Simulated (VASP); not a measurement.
Write the native input for VASP 6.6.1 that does the following.

- Task: single point
- Functional: LDA
- Potentials or basis: VASP PAW LDA potentials, release 64 (Br)
- Cutoff: 500 eV
- k mesh: 13 × 13 × 13
- Occupations: fermi-dirac, width 0.01 eV
- Spin: no spin polarisation
- Dipole correction: no
- Further INCAR settings: ALGO = Normal; EDIFF = 1e-06; NBANDS = 10

The structure of Br lies in POSCAR:

```
Br
1.0
   -1.4234917050      1.4234917050      3.5775173700
    1.4234917050     -1.4234917050      3.5775173700
    1.4234917050      1.4234917050     -3.5775173700
Br
1
Direct
    0.0000000000      0.0000000000      0.0000000000
```

The input as run:

INCAR

```
PREC = Accurate
ENCUT = 500
EDIFF = 1E-6
ISMEAR = -1
SIGMA = 0.01
LREAL = False
LASPH = True
NELM = 120
ALGO = Normal
ISIF = 2
LWAVE = False
LCHARG = False
NBANDS = 10
GGA_COMPAT = False
```

KPOINTS

```
Automatic mesh
0
Gamma
  13 13 13
```

Potentials or basis: VASP PAW LDA potentials, release 64 (Br).

Launch:

```bash
$ cat potpaw_LDA.64/Br/POTCAR > POTCAR
$ mpirun -np 1 vasp_std > vasp.out
```

It gave:

```
Pressure               : -2.5 GPa
Band gap on the k mesh : zero (an odd number of electrons rules out a gap without spin polarisation)
```

Caveat: an odd number of electrons without spin polarisation forces a metal; a magnetic or distorted state may lie lower.

It took 43 s on 1 thread of Oxide Virtual Turin-like Processor, with other jobs on the host, peak memory 0.15 GiB.
